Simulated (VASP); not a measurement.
Te2Mo:

```
Mo Te
1.0
     1.75095    1.01091    7.06877
    -1.75095    1.01091    7.06877
     0.00000   -2.02183    7.06877
Mo Te
1 2
Direct
  0.00000 0.00000 0.00000
  0.24656 0.24656 0.24656
  0.75344 0.75344 0.75344
```

Base run:

```yaml
Program: VASP 6.6.1
Functional: PBEsol
Potentials_or_basis: VASP PAW PBE potentials, release 64 (Mo_sv, Te)
Cutoff: 500 eV
k_mesh: 6 × 6 × 6
Occupations: fermi-dirac, width 0.02 eV
Spin: no spin polarisation
```

Its results: band gap on the k mesh 0.01 eV (least direct gap 0.40 eV); pressure -2.1 GPa; largest force 0.029 eV/Å.

Task: The run is repeated on the same cell with these changes: functional from PBEsol to r2SCAN; cutoff from 500 eV to 550 eV; dispersion from none to D4. What comes out?

Result: Band gap on the k mesh 0.03 eV (least direct gap 0.39 eV); pressure 0.2 GPa; largest force 0.012 eV/Å.

Several settings changed at once.

Caveats: the PAW data sets were made with another functional, which shifts forces and pressure a little; spin-orbit coupling is left out, which moves the levels of the heavy elements.

A k mesh can miss the band edges.

Wall-clock times with 3 atoms in the input: PBEsol single point, 88 s; r2SCAN+D4 single point, 10 min. They ran on one MPI rank of Intel Xeon 8481C. Launch command: `mpirun -np 1 vasp_std > vasp.out`. The times give a sense of scale, and aren't a controlled comparison. The hosts were shared with other jobs.
